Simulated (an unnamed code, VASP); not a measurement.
# AgCl in VASP and in the unnamed code

The input POSCAR:

```
AgCl
1.0
    0.0000000000      2.6622240000      2.5512980000
    2.6622240000      0.0000000000      2.5512980000
    2.6622240000      2.6622240000      0.0000000000
Ag Cl
1 1
Direct
    0.5000000000      0.5000000000      0.5000000000
    0.0000000000      0.0000000000      0.0000000000
```

The input INCAR.step1:

```
SYSTEM = AgCl
  ALGO = Normal
  EDIFF = 1E-5
  ENCUT = 550
  GGA = PE
  GGA_COMPAT = .False.
  ISMEAR = 0
  LASPH = .True.
  LCHARG = .False.
  LREAL = .False.
  LWAVE = .True.
  NBANDS = 16
  NELM = 120
  PREC = Accurate
  SIGMA = 0.05
```

The input INCAR.step2:

```
SYSTEM = AgCl
  ALGO = Normal
  EDIFF = 1E-6
  ENCUT = 550
  GGA_COMPAT = .False.
  ISIF = 2
  ISMEAR = 0
  ISTART = 1
  LASPH = .True.
  LCHARG = .False.
  LMIXTAU = .True.
  LREAL = .False.
  LWAVE = .False.
  METAGGA = R2SCAN
  NBANDS = 16
  NELM = 120
  PREC = Accurate
  SIGMA = 0.05
```

The input KPOINTS:

```
k-points
0
Gamma
  8 8 8
  0 0 0
```

Input for the unnamed code:

```yaml
crystal:
  lattice:
    - [0.0, 2.662224, 2.551298]
    - [2.662224, 0.0, 2.551298]
    - [2.662224, 2.662224, 0.0]
  atoms:
    - { symbol: Ag, position: [0.5, 0.5, 0.5] }
    - { symbol: Cl, position: [0.0, 0.0, 0.0] }
basis:
  ecutwfc: 500
kpoints:
  mp_grid: { grid: [8, 8, 8] }
hamiltonian:
  xc: r2scan
scf:
  occupations: { method: gaussian, width: 0.05 }
output:
  forces: true
  stress: true
  eigenvalues: true
```

Change from the starting cell: strain -0.040 along x and y, -0.080 along z, atoms carried along.

Alike in both runs: task single point; functional r2SCAN; k mesh 8 × 8 × 8; occupations gaussian, width 0.05 eV; no spin polarisation.

|  | VASP | unnamed code |
| --- | --- | --- |
| version | VASP 6.6.1 | unnamed code |
| potentials or method | VASP PAW PBE potentials, release 64 (Ag, Cl) | scalar-relativistic, plane waves, PAW |
| plane-wave cutoff (eV) | 550 | 500 |
| valence electrons in the cell | 18 | 26 |

The unnamed code gave:

```
gap on the k mesh at the Fermi level (eV)                     : 1.39
least direct gap on the mesh (eV)                             : 4.06
pressure (GPa)                                                : 13.0
traceless stress, the component that is largest in VASP (GPa) : 2.99
```

What did VASP give for the same quantities?

gap on the k mesh at the Fermi level (eV): 1.34; least direct gap on the mesh (eV): 4.04; pressure (GPa): 13.0; traceless stress, the component that is largest in VASP (GPa): 2.96.

VASP's potentials were made for PBE, not for r2SCAN. VASP's potentials hold 18 valence electrons a cell and the unnamed code's 26, so a difference there can come from the potentials and not from the codes.

Cost of the runs:

- unnamed code: 6 s of wall time on 1 thread of an Arm Neoverse V1, started by `dft run input.yaml --threads 1 --pin off --max-ram 2560MiB --backend cpu --events-out ev --progress --plain --runs-dir out`.

Each time is that of a single run on a shared host, so it is rough. A time includes anything else that the run computed. The unnamed code was a development build. These times show the scale of the cost.
